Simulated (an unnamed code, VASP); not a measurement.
## CuMo2 in VASP and in the unnamed code

INCAR

```
SYSTEM = CuMo2
PREC = Accurate ; ENCUT = 600
EDIFF = 1E-6 ; ISMEAR = 0
SIGMA = 0.1 ; LREAL = .False.
LASPH = .True. ; NELM = 80
ALGO = Fast ; ISIF = 3
LWAVE = .False. ; LCHARG = .False.
GGA = PE ; IBRION = 2
NSW = 100 ; EDIFFG = -0.01
```

The input KPOINTS:

```
regular mesh
0
Gamma
  12 12 18
  0 0 0
```

The input POSCAR:

```
CuMo2
1.0
    4.4609159269      0.0000000000      0.0000000000
   -2.2304579635      3.8632665169      0.0000000000
    0.0000000000      0.0000000000      2.6086554290
Cu Mo
1 2
Direct
    0.0000000000      0.0000000000      0.0000000000
    0.3333333333      0.6666666667      0.5000000000
    0.6666666667      0.3333333333      0.5000000000
```

Input for the unnamed code:

```yaml
crystal:
  lattice:
    - [4.4609159269, 0.0, 0.0]
    - [-2.2304579635, 3.8632665169, 0.0]
    - [0.0, 0.0, 2.608655429]
  atoms:
    - { symbol: Cu, position: [0.0, 0.0, 0.0] }
    - { symbol: Mo, position: [0.3333333333, 0.6666666667, 0.5] }
    - { symbol: Mo, position: [0.6666666667, 0.3333333333, 0.5] }
basis:
  ecutwfc: 420
kpoints:
  mp_grid: { grid: [12, 12, 18] }
hamiltonian:
  xc: pbe
scf:
  occupations: { method: gaussian, width: 0.1 }
output:
  forces: true
  stress: true
  eigenvalues: true
relax:
  adjacent_minimum: "off"
  f_tol: 0.01
  max_steps: 80
  cell: { stress_tol: 0.05 }
```

Alike in both runs: task relaxation of cell and atoms; functional PBE; k mesh 12 × 12 × 18; occupations gaussian, width 0.1 eV; no spin polarisation.

|  | VASP | unnamed code |
| --- | --- | --- |
| version | VASP 6.6.1 | unnamed code |
| potentials or method | VASP PAW PBE potentials, release 64 (Cu, Mo_sv) | scalar-relativistic, plane waves, PAW |
| plane-wave cutoff (eV) | 600 | 420 |
| valence electrons in the cell | 39 | 47 |

```csv
,VASP,unnamed code,unnamed code less VASP
"gap on the k mesh at the Fermi level, each at its own relaxed structure (eV)",none,none,-
relaxed volume (Å³/atom),15.03,14.99,-0.035
relaxed length of the cell vector where the two differ most in proportion (Å),4.456,4.452,-0.0040
```

A gap of «none» marks a metal or a gap that the smearing closes. VASP's potentials hold 39 valence electrons a cell and the unnamed code's 47, so a difference there can come from the potentials and not from the codes.

Cost of the runs:

|  | VASP | unnamed code |
| --- | --- | --- |
| wall time | not given | 69 s |
| run on | 1 core | 1 thread |
| processor | Intel Xeon 8259CL | Intel Xeon Platinum 8375C (Ice Lake) |
| launch command | `mpirun -np 1 vasp_std > vasp.out` | `dft run input.yaml --threads 1 --pin off --max-ram 2560MiB --backend cpu --events-out ev --progress --plain --runs-dir out` |

Each run was timed once on a shared host, so it is rough. The unnamed code's time covers its whole relaxation, of 5 steps. The unnamed code was a development build.
